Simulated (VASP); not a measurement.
A run of VASP 6.6.1 is set up as follows.

File INCAR:

```
  PREC = Accurate
  ENCUT = 520
  EDIFF = 1E-7
  ISMEAR = 0
  SIGMA = 0.1
  LREAL = F
  LASPH = T
  NELM = 150
  ALGO = Normal
  ISIF = 2
  LWAVE = F
  LCHARG = F
  ISPIN = 2
  MAGMOM = 0 0 0 0 0.69 0.69
  LORBIT = 11
  LMAXMIX = 4
  NBANDS = 46
```

File KPOINTS:

```
regular mesh
0
Gamma
  10 10 10
```

File POSCAR:

```
Ti2Co
1.0
    0.0000000000      3.4329732774      3.4329732774
    3.4329732774      0.0000000000      3.4329732774
    3.4329732774      3.4329732774      0.0000000000
Ti Co
4 2
Direct
    0.1250000000      0.1250000000      0.1250000000
    0.6250000000      0.1250000000      0.1250000000
    0.1250000000      0.1250000000      0.6250000000
    0.1250000000      0.6250000000      0.1250000000
    0.5000000000      0.5000000000      0.5000000000
    0.7500000000      0.7500000000      0.7500000000
```

Potentials or basis: VASP PAW LDA potentials, release 64 (Ti_sv, Co).

Command:

```console
$ cat potpaw_LDA.64/Ti_sv/POTCAR potpaw_LDA.64/Co/POTCAR > POTCAR
$ mpirun -np 1 vasp_std > vasp.out
```

**Question.** Estimate the net moment.

**Answer.** 1.05 μB per cell.

**Question.** Predict the pressure.

**Answer.** 0.1 GPa.

Cost: the LDA single point behind this (6 atoms in its input) needed 8.6 min of wall time on one MPI rank of Intel Xeon Platinum 8259CL (Skylake/Cascade Lake). The host was shared with other jobs.
